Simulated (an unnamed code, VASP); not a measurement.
## Two plane-wave programs on Sn

File INCAR:

```
SYSTEM = Sn
PREC     = Accurate       ! precision mode
ENCUT    = 600            ! plane-wave cutoff, eV
EDIFF    = 1E-7           ! SCF threshold, eV
ISMEAR   = -1             ! smearing method
SIGMA    = 0.1            ! smearing width, eV
LREAL    = .FALSE.        ! projectors in reciprocal space
LASPH    = .TRUE.         ! aspherical terms in the spheres
NELM     = 100            ! most SCF steps
ALGO     = Normal         ! electronic algorithm
ISIF     = 3              ! what is computed and relaxed
LWAVE    = .FALSE.        ! write WAVECAR
LCHARG   = .FALSE.        ! write CHGCAR
GGA      = PE             ! functional
IBRION   = 2              ! ionic algorithm
NSW      = 60             ! ionic steps
EDIFFG   = -0.005         ! ionic threshold
```

Contents of KPOINTS:

```
Automatic mesh
0
G
  19 19 19
  0 0 0
```

Contents of POSCAR:

```
Sn
1.0
   -1.9129311828      1.9129311828      1.9129311828
    1.9129311828     -1.9129311828      1.9129311828
    1.9129311828      1.9129311828     -1.9129311828
Sn
1
Direct
    0.0000000000      0.0000000000      0.0000000000
```

Input for the unnamed code:

```yaml
crystal:
  lattice:
    - [-1.9129311828, 1.9129311828, 1.9129311828]
    - [1.9129311828, -1.9129311828, 1.9129311828]
    - [1.9129311828, 1.9129311828, -1.9129311828]
  atoms:
    - { symbol: Sn, position: [0.0, 0.0, 0.0] }
kpoints:
  mp_grid: { grid: [19, 19, 19] }
scf:
  occupations: { method: fermi_dirac, width: 0.1 }
hamiltonian:
  xc: pbe
  pseudopotentials: { kind: paw }
output:
  forces: true
  stress: true
  write_density: true
  write_potential: true
  elf: true
  volumetric_format: npy
relax:
  f_tol: 0.005
  max_steps: 40
  cell: {}
```

Alike in both runs: task relaxation of cell and atoms; functional PBE; k mesh 19 × 19 × 19; occupations fermi-dirac, width 0.1 eV; no spin polarisation.

```csv
,VASP,unnamed code
version,VASP 6.6.1,unnamed code
potentials or method,"VASP PAW PBE potentials, release 64 (Sn_d)","PAW with the unnamed code's default frozen-core files, scalar-relativistic"
plane-wave cutoff (eV),600,420
valence electrons in the cell,14,14
```

|  | VASP | unnamed code | unnamed code less VASP |
| --- | --- | --- | --- |
| relaxed volume (Å³/atom) | 27.66 | 27.67 | +0.006 |
| relaxed length of the cell vector where the two differ most in proportion (Å) | 3.300 | 3.300 | +0.0002 |

Cost of the runs:

|  | unnamed code | VASP |
| --- | --- | --- |
| wall time | 7.5 s | not given |
| run on | 1 thread | 1 core |
| processor | Intel Xeon Platinum 8488C (Sapphire Rapids) | virtual AMD Turin |
| launch command | `dft run input.yaml --threads 1 --pin off --max-ram 3584MiB --backend cpu --events-out ev --progress --plain --runs-dir out` | `mpirun -np 1 vasp_std > vasp.out` |

Each time is that of a single run on a host shared with other jobs, which can slow it. The unnamed code's time covers its whole relaxation, of 3 steps. The unnamed code was a development build. These times show the scale of the cost.
